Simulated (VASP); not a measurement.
Input of a VASP 6.6.1 run:

INCAR

```
SYSTEM = SbHW17S36
PREC = Accurate
ENCUT = 400
EDIFF = 1E-6
ISMEAR = -1
SIGMA = 0.01
LREAL = Auto
LASPH = .TRUE.
NELM = 120
ALGO = Normal
ISIF = 2
LWAVE = .FALSE.
LCHARG = .FALSE.
GGA = PE
NBANDS = 263
NELECT = 461.0
GGA_COMPAT = .FALSE.
```

KPOINTS

```
Automatic mesh
0
Gamma
  1 1 1
  0.25 0.25 0.25
```

Contents of POSCAR:

```
SbHW17S36
1.0
    9.3812494643     -0.0000000850      0.0000000000
   -4.6906246585      8.1244003979      0.0000000000
    0.0000000000      0.0000000000     12.1647637133
W S Sb H
17 36 1 1
Direct
    0.1099866445      0.2217159850      0.2493252497
    0.2163209671      0.1071947074      0.7500611088
    0.1107936251      0.5547885264      0.2496594025
    0.2135632257      0.4439944015      0.7503466313
    0.1103819002      0.8878292998      0.2491898350
    0.2228064654      0.7785576088      0.7499981624
    0.4440763465      0.2214194484      0.2488925767
    0.5528298496      0.1046235862      0.7499894431
    0.4440627976      0.5546022187      0.2493546593
    0.4439479617      0.8877085515      0.2493376997
    0.5538040645      0.7848515815      0.7506015988
    0.7779501766      0.2215163268      0.2493231760
    0.8869315959      0.1113767959      0.7499022833
    0.7775041421      0.5547522572      0.2493837136
    0.8945570094      0.4455842950      0.7500370200
    0.7773116637      0.8884226076      0.2495103591
    0.8916066993      0.7818938926      0.7504001942
    0.1091919476      0.2221011594      0.6194551567
    0.2206856150      0.1109090682      0.1187183170
    0.1089976959      0.2217272896      0.8803950288
    0.2202566689      0.1107087329      0.3789004392
    0.1121069872      0.5574171649      0.6169444494
    0.2211241368      0.4441110192      0.1187669582
    0.1119148769      0.5579511136      0.8826872894
    0.2215782809      0.4441205833      0.3803550590
    0.1089580201      0.8872367828      0.6199791744
    0.2214101358      0.7773076416      0.1185469063
    0.1124030273      0.8897637671      0.8810783949
    0.2212356590      0.7774682294      0.3802963178
    0.4387745147      0.2134374889      0.6144054351
    0.5550669809      0.1105581267      0.1186127788
    0.4322767002      0.2015534061      0.8883704411
    0.5554471464      0.1106317864      0.3792477151
    0.4365709997      0.5631604481      0.6150153036
    0.5548677292      0.4441458015      0.1183929163
    0.4292992247      0.5671024209      0.8912982992
    0.5547367240      0.4440536361      0.3799797907
    0.4431549369      0.8866642071      0.6169853380
    0.5549480057      0.7774701857      0.1187896436
    0.4425494174      0.8890123946      0.8837507192
    0.5545202947      0.7769996314      0.3802984816
    0.7769600709      0.2231667776      0.6197768705
    0.8879189721      0.1106913125      0.1182602180
    0.7763530362      0.2226058819      0.8796997224
    0.8879239982      0.1106611872      0.3805599989
    0.7906660740      0.5629464632      0.6157186879
    0.8884664382      0.4440978160      0.1187819978
    0.8018033029      0.5671118348      0.8904131812
    0.8880485692      0.4441321052      0.3802917116
    0.7769559170      0.8885712947      0.6199105797
    0.8878157356      0.7777494769      0.1188674480
    0.7775971434      0.8898284851      0.8809423017
    0.8877776394      0.7774681055      0.3801189791
    0.5608854534      0.4597802900      0.7674248876
    0.3720977821      0.0869584794      0.5390727583
```

Potentials or basis: VASP PAW PBE potentials, release 64 (W_sv, S, Sb, H).

Command:

```bash
$ cat potpaw_PBE.64/W_sv/POTCAR potpaw_PBE.64/S/POTCAR potpaw_PBE.64/Sb/POTCAR potpaw_PBE.64/H/POTCAR > POTCAR
$ mpirun -np 1 vasp_std > vasp.out
```

(1) Estimate the largest force.

## Answers

(1) 0.319 eV/Å.

Caveat: the k points lie up to 0.39 Å⁻¹ apart, too coarse for converged energies and pressures of a metal; the cell carries a net charge on a neutralising background, which shifts energy and pressure; an odd number of electrons without spin polarisation forces a metal; a magnetic or distorted state may lie lower.

Run time: the PBE single point behind this (55 atoms in its input) needed 51 min on one MPI rank of AMD EPYC 7R13 (Zen 3). The host was shared, so the time is rough.
